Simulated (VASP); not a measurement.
Here is a VASP 6.6.1 calculation.

File INCAR:

```
SYSTEM = Na
PREC     = Accurate       ! precision mode
ENCUT    = 520            ! plane-wave cutoff, eV
EDIFF    = 1E-7           ! SCF threshold, eV
ISMEAR   = 0              ! smearing method
SIGMA    = 0.1            ! smearing width, eV
LREAL    = Auto         
LASPH    = .True.         ! aspherical terms in the spheres
NELM     = 80             ! most SCF steps
ALGO     = Fast           ! electronic algorithm
ISIF     = 2              ! what is computed and relaxed
LWAVE    = .False.        ! write WAVECAR
LCHARG   = .False.        ! write CHGCAR
GGA      = PE             ! functional
ISYM     = 0            
NBANDS   = 78             ! bands
```

Contents of KPOINTS:

```
Automatic mesh
0
Gamma
  2 2 2
  0.5 0.5 0.5
```

The input POSCAR:

```
Na
1.0
   -5.6505014964      3.2623185600      6.1540000000
    0.0000000000     -6.5246371200      6.1540000000
    5.6505014964      3.2623185600      6.1540000000
Na
18
Direct
    0.5277777778      0.5277777778      0.1944444444
    0.8611111111      0.1944444444      0.1944444444
    0.1944444444      0.5277777778      0.5277777778
    0.1944444444      0.8611111111      0.1944444444
    0.5277777778      0.1944444444      0.5277777778
    0.8611111111      0.5277777778      0.8611111111
    0.8611111111      0.8611111111      0.5277777778
    0.1944444444      0.1944444444      0.8611111111
    0.5277777778      0.8611111111      0.8611111111
    0.4722222222      0.8055555556      0.4722222222
    0.8055555556      0.4722222222      0.4722222222
    0.1388888889      0.8055555556      0.8055555556
    0.1388888889      0.1388888889      0.4722222222
    0.4722222222      0.4722222222      0.8055555556
    0.8055555556      0.8055555556      0.1388888889
    0.8055555556      0.1388888889      0.8055555556
    0.1388888889      0.4722222222      0.1388888889
    0.4722222222      0.1388888889      0.1388888889
```

Potentials or basis: VASP PAW PBE potentials, release 64 (Na_pv).

The run is started by

```sh
$ cat potpaw_PBE.64/Na_pv/POTCAR > POTCAR
$ mpirun -np 1 vasp_std > vasp.out
```

Task: Estimate the pressure.

Result: -0.1 GPa.

Task: Predict the band gap on the k mesh.

Result: Zero (bands 63 and 64 overlap by 0.48 eV).

Stress tensor (GPa, compression positive):
```
 0.05  0.00  0.00
 0.00  0.05  0.00
 0.00  0.00 -0.27
```

Caveat: the k points lie up to 0.36 Å⁻¹ apart.

Time and hardware: the PBE single point behind this (18 atoms in its input) took 3.9 min of wall time on one MPI rank of AMD EPYC 9R45 (Zen 5). The host was shared with other jobs, which can slow a run.
